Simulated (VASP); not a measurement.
# As4Se (Pnnm) in VASP: single point with PBE

Aim: the single point of As4Se with PBE.

Everything below comes from runs of VASP 6.6.1. Logs are shortened: lines on timing, memory, paths and dates and some standing lists are left out, and cuts for length are marked.

**1. The cell of the first run**

The typed cell holds 10 atoms: a = 6.596 Å, b = 7.432 Å, c = 5.185 Å, α = 90.00°, β = 90.00°, γ = 90.00°.

The cell was generated, and may not be a known phase.

**2. Single point, PBE**

INCAR reads:

```
SYSTEM = As4Se
PREC     = Accurate       ! precision mode
ENCUT    = 500            ! plane-wave cutoff, eV
EDIFF    = 1E-6           ! SCF threshold, eV
ISMEAR   = 0              ! smearing method
SIGMA    = 0.2            ! smearing width, eV
LREAL    = .False.        ! projectors in reciprocal space
LASPH    = .True.         ! aspherical terms in the spheres
NELM     = 120            ! most SCF steps
ALGO     = Normal         ! electronic algorithm
ISIF     = 2              ! what is computed and relaxed
LWAVE    = .False.        ! write WAVECAR
LCHARG   = .True.         ! write CHGCAR
GGA      = PE             ! functional
LELF     = .True.         ! ELF
LVHAR    = .True.       
NBANDS   = 37             ! bands
GGA_COMPAT= .False.
```

KPOINTS reads:

```
Automatic mesh
0
Gamma
  3 2 4
  0 0 0
```

POSCAR reads:

```
As4Se
1.0
    6.5960699272      0.0000000000      0.0000000000
    0.0000000000      7.4316935436      0.0000000000
    0.0000000000      0.0000000000      5.1846528039
As Se
8 2
Direct
    0.1879078022      0.8111938226      0.5000000000
    0.8120921978      0.1888061774      0.5000000000
    0.6879078022      0.6888061774      0.0000000000
    0.3120921978      0.3111938226      0.0000000000
    0.8119093999      0.8111898358      0.5000000000
    0.1880906001      0.1888101642      0.5000000000
    0.3119093999      0.6888101642      0.0000000000
    0.6880906001      0.3111898358      0.0000000000
    0.5000000000      0.0000000000      0.0000000000
    0.0000000000      0.5000000000      0.5000000000
```

Potentials or basis: VASP PAW PBE potentials, release 64 (As, Se).

Launch:

```bash
> cat potpaw_PBE.64/As/POTCAR potpaw_PBE.64/Se/POTCAR > POTCAR
> mpirun -np 1 vasp_std > vasp.out
```

OUTCAR:

```text
SYSTEM = As4Se
   PREC = Accurate
   ENCUT = 500
   EDIFF = 1E-6
   ISMEAR = 0
   LREAL = .False.
   LASPH = .True.
   NELM = 120
   ISIF = 2
   GGA = PE

 ion  position               nearest neighbor table
   1  0.188  0.811  0.500-   5 2.48  10 2.62   6 2.81   7 2.87   7 2.87
   2  0.812  0.189  0.500-   6 2.48  10 2.62   5 2.81   8 2.87   8 2.87
   3  0.688  0.689  0.000-   7 2.48   9 2.62   8 2.81   5 2.87   5 2.87
   4  0.312  0.311  0.000-   8 2.48   9 2.62   7 2.81   6 2.87   6 2.87
   5  0.812  0.811  0.500-   1 2.48  10 2.62   2 2.81   3 2.87   3 2.87
   6  0.188  0.189  0.500-   2 2.48  10 2.62   1 2.81   4 2.87   4 2.87
   7  0.312  0.689  0.000-   3 2.48   9 2.62   4 2.81   1 2.87   1 2.87
   8  0.688  0.311  0.000-   4 2.48   9 2.62   3 2.81   2 2.87   2 2.87
   9  0.500  0.000  0.000-   3 2.62   4 2.62   7 2.62   8 2.62
  10  0.000  0.500  0.500-   1 2.62   2 2.62   5 2.62   6 2.62

  LATTYP: Found a simple orthorhombic cell.
 ALAT       =     5.1846528039
 B/A-ratio  =     1.2722298246
 C/A-ratio  =     1.4334023559

  Lattice vectors:

 A1 = (   0.0000000000,   0.0000000000,   5.1846528039)
 A2 = (   6.5960699272,   0.0000000000,   0.0000000000)
 A3 = (   0.0000000000,   7.4316935436,   0.0000000000)

Analysis of symmetry for initial positions (statically):
=====================================================================
 Subroutine PRICEL returns:
 Original cell was already a primitive cell.

 Routine SETGRP: Setting up the symmetry group for a
 simple orthorhombic supercell.

 Subroutine GETGRP returns: Found  8 space group operations
 (whereof  4 operations were pure point group operations)
 out of a pool of  8 trial point group operations.

The static configuration has the point symmetry C_2h.
 The point group associated with its full space group is D_2h.

Analysis of symmetry for dynamics (positions and initial velocities):
=====================================================================
 Subroutine PRICEL returns:
 Original cell was already a primitive cell.

 Routine SETGRP: Setting up the symmetry group for a
 simple orthorhombic supercell.

 Subroutine GETGRP returns: Found  8 space group operations
 (whereof  4 operations were pure point group operations)
 out of a pool of  8 trial point group operations.

The dynamic configuration has the point symmetry C_2h.
 The point group associated with its full space group is D_2h.

 Subroutine INISYM returns: Found  8 space group operations
 (whereof  4 operations are pure point group operations),
 and found     1 'primitive' translations

----------------------------------------------------------------------------------------

                                     Primitive cell

  volume of cell :     254.1515

  direct lattice vectors                    reciprocal lattice vectors
     6.596069927  0.000000000  0.000000000     0.151605427  0.000000000  0.000000000
     0.000000000  7.431693544  0.000000000     0.000000000  0.134558832  0.000000000
     0.000000000  0.000000000  5.184652804     0.000000000  0.000000000  0.192876946

  length of vectors
     6.596069927  7.431693544  5.184652804     0.151605427  0.134558832  0.192876946

  position of ions in fractional coordinates (direct lattice)
     0.187907802  0.811193823  0.500000000
     0.812092198  0.188806177  0.500000000
     0.687907802  0.688806177  0.000000000
     0.312092198  0.311193823  0.000000000
     0.811909400  0.811189836  0.500000000
     0.188090600  0.188810164  0.500000000
     0.311909400  0.688810164  0.000000000
     0.688090600  0.311189836  0.000000000
     0.500000000  0.000000000  0.000000000
     0.000000000  0.500000000  0.500000000

  ion indices of the primitive-cell ions
   primitive index   ion index
                 1           1
                 2           2
                 3           3
                 4           4
                 5           5
                 6           6
                 7           7
                 8           8
                 9           9
                10          10

----------------------------------------------------------------------------------------

 KPOINTS: Automatic mesh

Automatic generation of k-mesh.
 Grid dimensions read from file:
 generate k-points for:    3    2    4

 Generating k-lattice:

  Cartesian coordinates                     Fractional coordinates (reciprocal lattice)
     0.050535142  0.000000000  0.000000000     0.333333333  0.000000000  0.000000000
     0.000000000  0.067279416  0.000000000     0.000000000  0.500000000  0.000000000
     0.000000000  0.000000000  0.048219237     0.000000000  0.000000000  0.250000000

  Length of vectors
     0.050535142  0.067279416  0.048219237

  Shift w.r.t. Gamma in fractional coordinates (k-lattice)
     0.000000000  0.000000000  0.000000000

 Subroutine IBZKPT returns following result:
 ===========================================

 Found     12 irreducible k-points:

 Following reciprocal coordinates:
            Coordinates               Weight
  0.000000  0.000000  0.000000      1.000000
  0.333333  0.000000  0.000000      2.000000
  0.000000  0.500000  0.000000      1.000000
  0.333333  0.500000  0.000000      2.000000
  0.000000  0.000000  0.250000      2.000000
  0.333333  0.000000  0.250000      4.000000
  0.000000  0.500000  0.250000      2.000000
  0.333333  0.500000  0.250000      4.000000
  0.000000  0.000000  0.500000      1.000000
  0.333333  0.000000  0.500000      2.000000
  0.000000  0.500000  0.500000      1.000000
  0.333333  0.500000  0.500000      2.000000
   k-points           NKPTS =     12   k-points in BZ     NKDIM =     12   number of bands    NBANDS=     37
   number of dos      NEDOS =    301   number of ions     NIONS =     10
   total plane-waves  NPLWV = 103680
   dimension x,y,z NGX =    48 NGY =   54 NGZ =   40
   dimension x,y,z NGXF=    96 NGYF=  108 NGZF=   80
   ions per type =               8   2
   NGX,Y,Z   is equivalent  to a cutoff of  12.10, 12.08, 12.83 a.u.
   NGXF,Y,Z  is equivalent  to a cutoff of  24.20, 24.16, 25.65 a.u.
 SYSTEM =  As4Se
   PREC   = accura    normal or accurate (medium, high low for compatibility)
   ISTART =      0    job   : 0-new  1-cont  2-samecut
   ICHARG =      2    charge: 1-file 2-atom 10-const
   ISPIN  =      1    spin polarized calculation?
   LNONCOLLINEAR =      F non collinear calculations
   LSORBIT =      F    spin-orbit coupling
   LASPH  =      T    aspherical Exc in radial PAW
   ENCUT  =  500.0 eV  36.75 Ry    6.06 a.u.  12.03 13.55  9.45*2*pi/ulx,y,z
   NELM   =    120;   NELMIN=  2; NELMDL= -5     # of ELM steps
   EDIFF  = 0.1E-05   stopping-criterion for ELM
   LREAL  =      F    real-space projection
   EDIFFG = 0.1E-04   stopping-criterion for IOM
   NSW    =      0    number of steps for IOM
   IBRION =     -1    ionic relax: 0-MD 1-quasi-New 2-CG
   NFREE  =      0    steps in history (QN), initial steepest desc. (CG)
   ISIF   =      2    stress and relaxation
   ISYM   =      2    0-nonsym 1-usesym 2-fastsym
   POTIM  = 0.5000    time-step for ionic-motion
   TEBEG  =    0.0;   TEEND  =   0.0 temperature during run
   PSTRESS=    0.0 pullay stress
   NELECT =      52.0000    total number of electrons
   NUPDOWN=      -1.0000    fix difference up-down
   EMIN   =  10.00;   EMAX   =-10.00  energy-range for DOS
   EFERMI =   0.00;   METHOD = LEGACY
   ISMEAR =     0;   SIGMA  =   0.20  broadening in eV -4-tet -1-fermi 0-gaus
   EFERMI_NEDOS =   21; number of points for ismear=-14 and -15
   IALGO  =     38    algorithm
   IMIX   =      4    mixing-type and parameters
     AMIX     =   0.40;   BMIX     =  1.00
     AMIX_MAG =   1.60;   BMIX_MAG =  1.00
  volume/ion in A,a.u.               =      25.42       171.51
  Fermi-wavevector in a.u.,A,eV,Ry     =   0.964669  1.822960 12.661398  0.930586
  Thomas-Fermi vector in A             =   2.094320
   LORBIT       =      0    0 simple, 1 ext, 2 COOP (PROOUT), +10 PAW based schemes
   GGA     = PE    functional components
   LHFCALC =     F    Hartree Fock is set to
   AEXX    =    0.0000 exact exchange contribution
   IVDW    =     0    specifies the selected vdW correction
   LEPSILON=     F    determine dielectric tensor
   LRPA    =     F    only Hartree local field effects (RPA)
 non-spin polarized calculation
 Gauss-broadening in eV      SIGMA  =   0.20
  energy-cutoff  :      500.00
  volume of cell :      254.15
 maximum number of plane-waves:      6468
   NGX = 25   NGY = 27   NGZ = 19

 number of electron      52.0000002 magnetization

 Free energy of the ion-electron system (eV)
  ---------------------------------------------------
  ext. energy  EPLUGINS =         0.00000000
  ---------------------------------------------------
  free energy    TOTEN  =       -42.19340031 eV

  energy without entropy =      -42.14698085  energy(sigma->0) =      -42.17019058

 E-fermi :   3.9094     XC(G=0):  -9.0887

 val. band max:        3.7626536099   @ k =   0.0000   0.5000   0.5000
 cond. band min:       4.0457746687   @ k =   0.0000   0.0000   0.0000
 fundamental gap:      0.2831210587
 Fermi energy:         3.9094133955

 k-point     1 :       0.0000    0.0000    0.0000
  band No.  band energies     occupation
      1     -11.2596      2.00000
      2     -10.2362      2.00000
      3      -9.1171      2.00000
      4      -7.7106      2.00000
      5      -7.6028      2.00000
      6      -7.5989      2.00000
[... 29 lines left out ...]
     36       7.4860      0.00000
     37       7.8102      0.00000

 k-point     2 :       0.3333    0.0000    0.0000
  band No.  band energies     occupation
      1     -11.0561      2.00000
      2     -10.5601      2.00000
      3      -8.8493      2.00000
      4      -8.0960      2.00000
      5      -7.8669      2.00000
      6      -7.7109      2.00000
[... 29 lines left out ...]
     36       6.2010      0.00000
     37       7.0616      0.00000
[... 358 lines left out ...]
     36       7.2999      0.00000
     37       8.1969      0.00000

 k-point    12 :       0.3333    0.5000    0.5000
  band No.  band energies     occupation
      1     -10.4932      2.00000
      2     -10.4932      2.00000
      3      -9.2722      2.00000
      4      -9.2722      2.00000
      5      -6.7423      2.00000
      6      -6.7423      2.00000
[... 29 lines left out ...]
     36       6.5572      0.00000
     37       6.9423      0.00000

------------------------ aborting loop because EDIFF is reached ----------------------------------------

  FORCE on cell =-STRESS in cart. coord.  units (eV):
  Direction    XX          YY          ZZ          XY          YZ          ZX
  --------------------------------------------------------------------------------------
  -------------------------------------------------------------------------------------
  Total        0.3927297      0.2669582      1.2065006      0.0000000      0.0000000      0.0000000
  in kB        2.4757777      1.6829107      7.6058087      0.0000000      0.0000000      0.0000000
  external PRESSURE =       3.9214990 kB  Pullay stress =       0.0000000 kB

 VOLUME and BASIS-vectors are now :
 -----------------------------------------------------------------------------
  energy-cutoff  :      500.00
  volume of cell :      254.15
      direct lattice vectors                 reciprocal lattice vectors
     6.596069927  0.000000000  0.000000000     0.151605427  0.000000000  0.000000000
     0.000000000  7.431693544  0.000000000     0.000000000  0.134558832  0.000000000
     0.000000000  0.000000000  5.184652804     0.000000000  0.000000000  0.192876946

 POSITION                                       TOTAL-FORCE (eV/Angst)
 -----------------------------------------------------------------------------------
      1.23945      6.02854      2.59233         0.016401      0.012134      0.000000
      5.35662      1.40315      2.59233        -0.016401     -0.012134      0.000000
      4.53749      5.11900      0.00000         0.016401     -0.012134     -0.000000
      2.05858      2.31270      0.00000        -0.016401      0.012134      0.000000
      5.35541      6.02851      2.59233        -0.014784      0.010631     -0.000000
      1.24066      1.40318      2.59233         0.014784     -0.010631      0.000000
      2.05738      5.11903      0.00000        -0.014784     -0.010631      0.000000
      4.53869      2.31267      0.00000         0.014784      0.010631      0.000000
      3.29803      0.00000      0.00000         0.000000     -0.000000      0.000000
      0.00000      3.71585      2.59233         0.000000     -0.000000      0.000000
 -----------------------------------------------------------------------------------
    total drift:                               -0.000000     -0.000000      0.000000

  FREE ENERGIE OF THE ION-ELECTRON SYSTEM (eV)
  ---------------------------------------------------
  free  energy   TOTEN  =       -42.1934003109 eV

  energy  without entropy=      -42.1469808530  energy(sigma->0) =      -42.17019058
```

Wall time 2.1 min (1 thread of Intel Xeon (Emerald Rapids), shared host); peak memory 0.36 GiB.

What came out:

* Free energy: -42.1934 eV
* Pressure: 0.4 GPa
* Largest force: 0.020 eV/Å
* Band gap on the k mesh: zero (bands 26 and 27 overlap by 0.84 eV)

Forces on the atoms (eV/Å):
```
As   0.016  0.012  0.000
As  -0.016 -0.012  0.000
As   0.016 -0.012  0.000
As  -0.016  0.012  0.000
As  -0.015  0.011  0.000
As   0.015 -0.011  0.000
As  -0.015 -0.011  0.000
As   0.015  0.011  0.000
Se   0.000  0.000  0.000
Se   0.000  0.000  0.000
```

Stress tensor (GPa, compression positive):
```
0.25 0.00 0.00
0.00 0.17 0.00
0.00 0.00 0.76
```

Levels at points of the mesh, in eV from the Fermi level:
```csv
k point,band 24,band 25,band 26,band 27,band 28,band 29
"(0.00, 0.00, 0.00)",-2.29,-2.18,-0.64,-0.53,0.14,0.72
"(0.00, 0.50, 0.00)",-1.57,-1.22,-1.22,0.55,0.55,1.40
"(0.00, 0.00, 0.50)",-0.54,-0.28,-0.28,0.63,0.63,0.66
"(0.00, 0.50, 0.50)",-0.63,-0.15,-0.15,0.18,0.18,1.29
```

Caveat: the k points lie up to 0.42 Å⁻¹ apart, too coarse for converged energies and pressures of a metal.

The gap in the log of VASP goes by the Fermi energy; the results here count the filled bands.